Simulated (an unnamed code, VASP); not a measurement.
Mo2Ir in VASP and in the unnamed code

File INCAR:

```
PREC = Accurate
ENCUT = 500
EDIFF = 1E-6
ISMEAR = 0
SIGMA = 0.1
LREAL = F
LASPH = T
NELM = 120
ALGO = Normal
ISIF = 2
LWAVE = F
LCHARG = T
GGA = PE
LELF = T
LVHAR = T
NBANDS = 26
GGA_COMPAT = F
```

The input KPOINTS:

```
regular mesh
0
Gamma
  6 6 6
```

POSCAR

```
Mo2Ir
1.0
    4.2859954691      0.0000000000      0.0000000000
   -2.1429977345      3.7117809568      0.0000000000
    0.0000000000      0.0000000000      2.7245668190
Mo Ir
2 1
Direct
    0.3333333333      0.6666666667      0.5000000000
    0.6666666667      0.3333333333      0.5000000000
    0.0000000000      0.0000000000      0.0000000000
```

Input for the unnamed code:

```yaml
crystal:
  lattice:
    - [4.2859954691, 0.0, 0.0]
    - [-2.1429977345, 3.7117809568, 0.0]
    - [0.0, 0.0, 2.724566819]
  atoms:
    - { symbol: Mo, position: [0.3333333333, 0.6666666667, 0.5] }
    - { symbol: Mo, position: [0.6666666667, 0.3333333333, 0.5] }
    - { symbol: Ir, position: [0.0, 0.0, 0.0] }
basis:
  ecutwfc: 420
kpoints:
  mp_grid: { grid: [6, 6, 6] }
hamiltonian:
  xc: pbe
scf:
  occupations: { method: gaussian, width: 0.1 }
  lower_state_search: "off"
output:
  forces: true
  stress: true
  eigenvalues: true
```

Alike in both runs: task single point; functional PBE; k mesh 6 × 6 × 6; occupations gaussian, width 0.1 eV; no spin polarisation.

```csv
,VASP,unnamed code
version,VASP 6.6.1,unnamed code
potentials or method,"VASP PAW PBE potentials, release 64 (Mo_sv, Ir)","scalar-relativistic, plane waves, PAW"
plane-wave cutoff (eV),500,420
valence electrons in the cell,37,45
```

|  | VASP | unnamed code | unnamed code less VASP |
| --- | --- | --- | --- |
| gap on the k mesh at the Fermi level (eV) | none | none | - |
| pressure (GPa) | 20.8 | 20.1 | -0.71 |
| traceless stress, the component that is largest in VASP (GPa) | -13.03 | -12.88 | +0.148 |

A gap of «none» marks a metal or a gap that the smearing closes. With one functional, cell and mesh, what is left measures potentials, basis and numerics. VASP's potentials hold 37 valence electrons a cell and the unnamed code's 45, so a difference there can come from the potentials and not from the codes.

The k mesh is coarse, so the values compare programs but aren't converged. Spin-orbit coupling is off throughout.

Cost of the runs:

- unnamed code: 1.9 s of wall time on 1 thread of an Arm Neoverse V1, started by `dft run input.yaml --threads 1 --pin off --max-ram 2560MiB --backend cpu --events-out ev --progress --plain --runs-dir out`.

Each run was timed once on a host shared with other jobs, which can slow it. A run may also have computed things that aren't shown. The unnamed code was a development build. These times show the scale of the cost.
